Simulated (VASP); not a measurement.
# Zr3Si2 (P42_12) in VASP: notebook

The runs below take Zr3Si2 through single point, with PBEsol.

Everything below comes from runs of VASP 6.6.1. Logs are shortened: lines on timing, memory, paths and dates and some standing lists are left out, and cuts for length are marked.

## (1) The cell of the first run

It takes space group P42_12 (No. 90, tetragonal). The conventional cell has a = 7.066 Å, b = 7.066 Å, c = 3.644 Å, α = 90.00°, β = 90.00°, γ = 90.00°. Within 3.7 Å of Zr (site symmetry 2) lie 6 Si at 2.73 to 2.80 Å and 11 Zr at 3.14 to 3.69 Å. Zr (site symmetry 4) has 4 Si at 2.81 Å and 10 Zr at 3.14 to 3.64 Å within 3.7 Å. Si (site symmetry 2) has 1 Si at 2.45 Å and 8 Zr at 2.73 to 2.81 Å within 3.2 Å.

## (2) Single point, PBEsol (atoms displaced along a vibrational mode)

File INCAR:

```
SYSTEM = Zr3Si2
  PREC = Accurate
  ENCUT = 520
  EDIFF = 1E-6
  ISMEAR = 0
  SIGMA = 0.15
  LREAL = .FALSE.
  LASPH = .TRUE.
  NELM = 80
  ALGO = Fast
  ISIF = 2
  LWAVE = .FALSE.
  LCHARG = .FALSE.
  GGA = PS
  NBANDS = 55
```

File KPOINTS:

```
regular mesh
0
G
  6 6 12
  0 0 0
```

File POSCAR:

```
Zr3Si2
1.0
    7.0655778271      0.0000000000      0.0000000000
    0.0000000000      7.0655778271      0.0000000000
    0.0000000000      0.0000000000      3.6444907296
Zr Si
6 4
Direct
    0.1744786434      0.6744786434      0.5000000000
    0.8255213566      0.3255213566      0.5000000000
    0.3255213566      0.1744786434      0.5000000000
    0.6744786434      0.8255213566      0.5000000000
    0.0000000000      0.0000000000     -0.0205790069
    0.5000000000      0.5000000000      0.0205790069
    0.6223900186      0.1223900186      0.0000000000
    0.3776099814      0.8776099814      0.0000000000
    0.8776099814      0.6223900186      0.0000000000
    0.1223900186      0.3776099814      0.0000000000
```

Potentials or basis: VASP PAW PBE potentials, release 64 (Zr_sv, Si).

Started as:

```bash
cat potpaw_PBE.64/Zr_sv/POTCAR potpaw_PBE.64/Si/POTCAR > POTCAR
mpirun -np 1 vasp_std > vasp.out
```

OUTCAR:

```text
SYSTEM = Zr3Si2
   PREC = Accurate
   ENCUT = 520
   EDIFF = 1E-6
   ISMEAR = 0
   LREAL = .FALSE.
   LASPH = .TRUE.
   NELM = 80
   ISIF = 2
   GGA = PS

 ion  position               nearest neighbor table
   1  0.174  0.674  0.500-   8 2.73   8 2.73  10 2.80   9 2.80   9 2.80  10 2.80   5 3.14   6 3.14
                             5 3.23   6 3.23   2 3.49   4 3.69   3 3.69   3 3.69   4 3.69
   2  0.826  0.326  0.500-   7 2.73   7 2.73  10 2.80   9 2.80   9 2.80  10 2.80   5 3.14   6 3.14
                             5 3.23   6 3.23   1 3.49   4 3.69   3 3.69   4 3.69   3 3.69
   3  0.326  0.174  0.500-  10 2.73  10 2.73   7 2.80   7 2.80   8 2.80   8 2.80   5 3.14   6 3.14
                             5 3.23   6 3.23   4 3.49   1 3.69   2 3.69   1 3.69   2 3.69
   4  0.674  0.826  0.500-   9 2.73   9 2.73   7 2.80   7 2.80   8 2.80   8 2.80   5 3.14   6 3.14
                             5 3.23   6 3.23   3 3.49   1 3.69   2 3.69   2 3.69   1 3.69
   5  0.000  0.000  0.979-   7 2.81   8 2.81   9 2.81  10 2.81   1 3.14   2 3.14   3 3.14   4 3.14
                             1 3.23   2 3.23   3 3.23   4 3.23
   6  0.500  0.500  0.021-   7 2.81   8 2.81   9 2.81  10 2.81   1 3.14   2 3.14   3 3.14   4 3.14
                             1 3.23   2 3.23   3 3.23   4 3.23
   7  0.622  0.122  0.000-   8 2.45   2 2.73   2 2.73   3 2.80   4 2.80   3 2.80   4 2.80   5 2.81
                             6 2.81
   8  0.378  0.878  0.000-   7 2.45   1 2.73   1 2.73   3 2.80   4 2.80   3 2.80   4 2.80   5 2.81
                             6 2.81
   9  0.878  0.622  0.000-  10 2.45   4 2.73   4 2.73   2 2.80   1 2.80   2 2.80   1 2.80   5 2.81
                             6 2.81
  10  0.122  0.378  0.000-   9 2.45   3 2.73   3 2.73   2 2.80   1 2.80   2 2.80   1 2.80   5 2.81
                             6 2.81

  LATTYP: Found a simple tetragonal cell.
 ALAT       =     7.0655778271
 C/A-ratio  =     0.5158092967

  Lattice vectors:

 A1 = (   7.0655778271,   0.0000000000,   0.0000000000)
 A2 = (   0.0000000000,   7.0655778271,   0.0000000000)
 A3 = (   0.0000000000,   0.0000000000,   3.6444907296)

Analysis of symmetry for initial positions (statically):
=====================================================================
 Subroutine PRICEL returns:
 Original cell was already a primitive cell.

 Routine SETGRP: Setting up the symmetry group for a
 simple tetragonal supercell.

 Subroutine GETGRP returns: Found  8 space group operations
 (whereof  4 operations were pure point group operations)
 out of a pool of 16 trial point group operations.

The static configuration has the point symmetry     .
 The point group associated with its full space group is D_4 .

Analysis of symmetry for dynamics (positions and initial velocities):
=====================================================================
 Subroutine PRICEL returns:
 Original cell was already a primitive cell.

 Routine SETGRP: Setting up the symmetry group for a
 simple tetragonal supercell.

 Subroutine GETGRP returns: Found  8 space group operations
 (whereof  4 operations were pure point group operations)
 out of a pool of 16 trial point group operations.

The dynamic configuration has the point symmetry D_4 .
 The point group associated with its full space group is D_4 .

 Subroutine INISYM returns: Found  8 space group operations
 (whereof  4 operations are pure point group operations),
 and found     1 'primitive' translations

----------------------------------------------------------------------------------------

                                     Primitive cell

  volume of cell :     181.9417

  direct lattice vectors                    reciprocal lattice vectors
     7.065577827  0.000000000  0.000000000     0.141531241  0.000000000  0.000000000
     0.000000000  7.065577827  0.000000000     0.000000000  0.141531241  0.000000000
     0.000000000  0.000000000  3.644490730     0.000000000  0.000000000  0.274386759

  length of vectors
[... 24 lines left out ...]
                 9           9
                10          10

----------------------------------------------------------------------------------------

 KPOINTS: regular mesh

Automatic generation of k-mesh.
 Grid dimensions read from file:
 generate k-points for:    6    6   12

 Generating k-lattice:

  Cartesian coordinates                     Fractional coordinates (reciprocal lattice)
     0.023588540  0.000000000  0.000000000     0.166666667  0.000000000  0.000000000
     0.000000000  0.023588540  0.000000000     0.000000000  0.166666667  0.000000000
     0.000000000  0.000000000  0.022865563     0.000000000  0.000000000  0.083333333

  Length of vectors
     0.023588540  0.023588540  0.022865563

  Shift w.r.t. Gamma in fractional coordinates (k-lattice)
     0.000000000  0.000000000  0.000000000

 Subroutine IBZKPT returns following result:
 ===========================================

 Found     70 irreducible k-points:

 Following reciprocal coordinates:
            Coordinates               Weight
  0.000000  0.000000  0.000000      1.000000
  0.166667  0.000000  0.000000      4.000000
  0.333333  0.000000  0.000000      4.000000
  0.500000  0.000000  0.000000      2.000000
  0.166667  0.166667  0.000000      4.000000
  0.333333  0.166667  0.000000      8.000000
[... 16 lines left out ...]
  0.333333  0.000000  0.166667      8.000000
  0.500000  0.000000  0.166667      4.000000
 [... further k-points ...]
   k-points           NKPTS =     70   k-points in BZ     NKDIM =     70   number of bands    NBANDS=     55
   number of dos      NEDOS =    301   number of ions     NIONS =     10
   total plane-waves  NPLWV =  81648
   dimension x,y,z NGX =    54 NGY =   54 NGZ =   28
   dimension x,y,z NGXF=   108 NGYF=  108 NGZF=   56
   ions per type =               6   4
   NGX,Y,Z   is equivalent  to a cutoff of  12.71, 12.71, 12.77 a.u.
   NGXF,Y,Z  is equivalent  to a cutoff of  25.41, 25.41, 25.54 a.u.
 SYSTEM =  Zr3Si2
   PREC   = accura    normal or accurate (medium, high low for compatibility)
   ISTART =      0    job   : 0-new  1-cont  2-samecut
   ICHARG =      2    charge: 1-file 2-atom 10-const
   ISPIN  =      1    spin polarized calculation?
   LNONCOLLINEAR =      F non collinear calculations
   LSORBIT =      F    spin-orbit coupling
   LASPH  =      T    aspherical Exc in radial PAW
   ENCUT  =  520.0 eV  38.22 Ry    6.18 a.u.  13.14 13.14  6.78*2*pi/ulx,y,z
   NELM   =     80;   NELMIN=  2; NELMDL= -5     # of ELM steps
   EDIFF  = 0.1E-05   stopping-criterion for ELM
   LREAL  =      F    real-space projection
   EDIFFG = 0.1E-04   stopping-criterion for IOM
   NSW    =      0    number of steps for IOM
   IBRION =     -1    ionic relax: 0-MD 1-quasi-New 2-CG
   NFREE  =      0    steps in history (QN), initial steepest desc. (CG)
   ISIF   =      2    stress and relaxation
   ISYM   =      2    0-nonsym 1-usesym 2-fastsym
   POTIM  = 0.5000    time-step for ionic-motion
   TEBEG  =    0.0;   TEEND  =   0.0 temperature during run
   PSTRESS=    0.0 pullay stress
   NELECT =      88.0000    total number of electrons
   NUPDOWN=      -1.0000    fix difference up-down
   EMIN   =  10.00;   EMAX   =-10.00  energy-range for DOS
   EFERMI =   0.00;   METHOD = LEGACY
   ISMEAR =     0;   SIGMA  =   0.15  broadening in eV -4-tet -1-fermi 0-gaus
   EFERMI_NEDOS =   21; number of points for ismear=-14 and -15
   IALGO  =     68    algorithm
   IMIX   =      4    mixing-type and parameters
     AMIX     =   0.40;   BMIX     =  1.00
     AMIX_MAG =   1.60;   BMIX_MAG =  1.00
  volume/ion in A,a.u.               =      18.19       122.78
  Fermi-wavevector in a.u.,A,eV,Ry     =   1.285065  2.428420 22.468541  1.651391
  Thomas-Fermi vector in A             =   2.417221
   LORBIT       =      0    0 simple, 1 ext, 2 COOP (PROOUT), +10 PAW based schemes
   GGA     = PS    functional components
   LHFCALC =     F    Hartree Fock is set to
   AEXX    =    0.0000 exact exchange contribution
   IVDW    =     0    specifies the selected vdW correction
   LEPSILON=     F    determine dielectric tensor
   LRPA    =     F    only Hartree local field effects (RPA)
 non-spin polarized calculation
 RMM-DIIS sequential band-by-band and
 Gauss-broadening in eV      SIGMA  =   0.15
  energy-cutoff  :      520.00
  volume of cell :      181.94
 maximum number of plane-waves:      4942
 NGX is ok and might be reduce to    54

 number of electron      88.0000000 magnetization

 Free energy of the ion-electron system (eV)
  ---------------------------------------------------
  ext. energy  EPLUGINS =         0.00000000
  ---------------------------------------------------
  free energy    TOTEN  =       -87.08677126 eV

  energy without entropy =      -86.99895356  energy(sigma->0) =      -87.04286241

 E-fermi :   9.6294     XC(G=0): -11.5750

 val. band max:        9.6272097863   @ k =   0.3333   0.0000   0.3333
 cond. band min:       9.6332322596   @ k =   0.0000   0.0000   0.0000
 fundamental gap:      0.0060224734
 Fermi energy:         9.6294320749

 k-point     1 :       0.0000    0.0000    0.0000
  band No.  band energies     occupation
      1     -38.5640      2.00000
      2     -38.5068      2.00000
      3     -38.5064      2.00000
      4     -38.5064      2.00000
      5     -38.4218      2.00000
      6     -38.3817      2.00000
[... 1381 lines left out ...]
     54      12.6802      0.00000
     55      12.7236      0.00000

 [... further k-points ...]

------------------------ aborting loop because EDIFF is reached ----------------------------------------

  FORCE on cell =-STRESS in cart. coord.  units (eV):
  Direction    XX          YY          ZZ          XY          YZ          ZX
  --------------------------------------------------------------------------------------
  -------------------------------------------------------------------------------------
  Total        0.1715947      0.1715947      0.4229477      0.0000000      0.0000000      0.0000000
  in kB        1.5110617      1.5110617      3.7244749      0.0000000      0.0000000      0.0000000
  external PRESSURE =       2.2488661 kB  Pullay stress =       0.0000000 kB

 VOLUME and BASIS-vectors are now :
 -----------------------------------------------------------------------------
  energy-cutoff  :      520.00
  volume of cell :      181.94
      direct lattice vectors                 reciprocal lattice vectors
     7.065577827  0.000000000  0.000000000     0.141531241  0.000000000  0.000000000
     0.000000000  7.065577827  0.000000000     0.000000000  0.141531241  0.000000000
     0.000000000  0.000000000  3.644490730     0.000000000  0.000000000  0.274386759

 POSITION                                       TOTAL-FORCE (eV/Angst)
 -----------------------------------------------------------------------------------
      1.23279      4.76558      1.82225        -0.005701     -0.005701     -0.000000
      5.83279      2.30000      1.82225         0.005701      0.005701     -0.000000
      2.30000      1.23279      1.82225         0.005701     -0.005701     -0.000000
      4.76558      5.83279      1.82225        -0.005701      0.005701     -0.000000
      0.00000      0.00000      3.56949        -0.000000     -0.000000      0.421339
      3.53279      3.53279      0.07500         0.000000     -0.000000     -0.421339
      4.39755      0.86476      0.00000        -0.002472     -0.002472     -0.000000
      2.66803      6.20082      0.00000         0.002472      0.002472     -0.000000
      6.20082      4.39755      0.00000         0.002472     -0.002472     -0.000000
      0.86476      2.66803      0.00000        -0.002472      0.002472      0.000000
 -----------------------------------------------------------------------------------
    total drift:                               -0.000000      0.000000      0.000000

  FREE ENERGIE OF THE ION-ELECTRON SYSTEM (eV)
  ---------------------------------------------------
  free  energy   TOTEN  =       -87.0867712619 eV

  energy  without entropy=      -86.9989535612  energy(sigma->0) =      -87.04286241
```

Run time: 23 min. Hardware: 1 thread of Intel Xeon Platinum 8375C at 2.90GHz (Ice Lake), shared host; peak memory 0.6 GiB.

What came out:

| Quantity | Value |
| --- | --- |
| Free energy | -87.0868 eV |
| Pressure | 0.2 GPa |
| Largest force | 0.421 eV/Å |
| Band gap on the k mesh | zero (bands 44 and 45 overlap by 1.24 eV) |

Forces in eV/Å, atoms in the order of the input:
```
Zr  -0.006 -0.006  0.000
Zr   0.006  0.006  0.000
Zr   0.006 -0.006  0.000
Zr  -0.006  0.006  0.000
Zr   0.000  0.000  0.421
Zr   0.000  0.000 -0.421
Si  -0.002 -0.002  0.000
Si   0.002  0.002  0.000
Si   0.002 -0.002  0.000
Si  -0.002  0.002  0.000
```

Levels at points of the mesh, in eV from the Fermi level:
```
           k point  band 42  band 43  band 44  band 45  band 46  band 47
(0.00, 0.00, 0.00)    -0.56    -0.28     0.00     0.88     1.10     1.32
(0.50, 0.00, 0.00)    -0.24     0.37     0.37     0.80     0.80     1.49
(0.50, 0.50, 0.00)    -0.29    -0.06    -0.06     0.07     0.07     1.25
(0.00, 0.00, 0.50)    -0.23     0.07     0.07     0.30     0.45     0.68
(0.50, 0.00, 0.50)    -0.94    -0.53    -0.53     0.21     0.21     1.79
(0.50, 0.50, 0.50)    -0.70    -0.69    -0.69    -0.65    -0.65     1.91
```

Caveat: the cell differs from its parent crystal (atoms displaced along a vibrational mode); the PAW data sets were made with another functional, which shifts forces and pressure a little.

## (3) Single point, PBEsol (atoms displaced along a vibrational mode)

File INCAR:

```
ALGO = Fast
EDIFF = 1E-6
ENCUT = 520
GGA = PS
ISIF = 2
ISMEAR = 0
LASPH = T
LCHARG = T
LELF = T
LREAL = F
LVHAR = T
LWAVE = F
NBANDS = 55
NELM = 100
PREC = Accurate
SIGMA = 0.15
```

File KPOINTS:

```
k-points
0
Gamma
  6 6 12
```

POSCAR, as its differences from that of step 2:

```diff
@@ -12,4 +12,4 @@
     0.6744786434      0.8255213566      0.5000000000
-    0.0000000000      0.0000000000     -0.0205790069
-    0.5000000000      0.5000000000      0.0205790069
+    0.0000000000      0.0000000000     -0.0123474042
+    0.5000000000      0.5000000000      0.0123474042
     0.6223900186      0.1223900186      0.0000000000
```

Potentials or basis: VASP PAW PBE potentials, release 64 (Zr_sv, Si).

Started as:

```bash
cat potpaw_PBE.64/Zr_sv/POTCAR potpaw_PBE.64/Si/POTCAR > POTCAR
mpirun -np 1 vasp_std > vasp.out
```

It took 24 min on 1 thread of Intel Xeon Platinum 8375C at 2.90GHz (Ice Lake), shared host; peak memory 0.61 GiB.

It converged, with:

| Property | Result |
| --- | --- |
| Free energy | -87.1070 eV |
| Pressure | 0.2 GPa |
| Largest force | 0.253 eV/Å |
| Band gap on the k mesh | zero (bands 44 and 45 overlap by 1.24 eV) |

Forces in eV/Å, atoms in the order of the input:
```
Zr  -0.005 -0.005  0.000
Zr   0.005  0.005  0.000
Zr   0.005 -0.005  0.000
Zr  -0.005  0.005  0.000
Zr   0.000  0.000  0.253
Zr   0.000  0.000 -0.253
Si  -0.003 -0.003  0.000
Si   0.003  0.003  0.000
Si   0.003 -0.003  0.000
Si  -0.003  0.003  0.000
```

Stress tensor (GPa, compression positive):
```
0.14 0.00 0.00
0.00 0.14 0.00
0.00 0.00 0.36
```

Levels at points of the mesh, in eV from the Fermi level:
```tsv
k point	band 40	band 41	band 42	band 43	band 44	band 45	band 46	band 47	band 48	band 49
(0.00, 0.00, 0.00)	-0.60	-0.60	-0.56	-0.28	0.00	0.88	1.11	1.31	1.31	1.82
(0.50, 0.00, 0.00)	-1.15	-0.24	-0.24	0.39	0.39	0.79	0.79	1.50	1.50	1.59
(0.50, 0.50, 0.00)	-0.92	-0.26	-0.26	-0.10	-0.10	0.06	0.06	1.25	1.25	2.06
(0.00, 0.00, 0.50)	-1.19	-0.48	-0.23	0.08	0.08	0.29	0.46	0.68	0.68	0.83
(0.50, 0.00, 0.50)	-1.27	-0.93	-0.93	-0.53	-0.53	0.21	0.21	1.79	1.79	2.58
(0.50, 0.50, 0.50)	-1.27	-0.70	-0.70	-0.69	-0.69	-0.65	-0.65	1.91	1.91	3.43
```

Caveat: the cell differs from its parent crystal (atoms displaced along a vibrational mode); the PAW data sets were made with another functional, which shifts forces and pressure a little.

(Continued in part 2 of 2.)
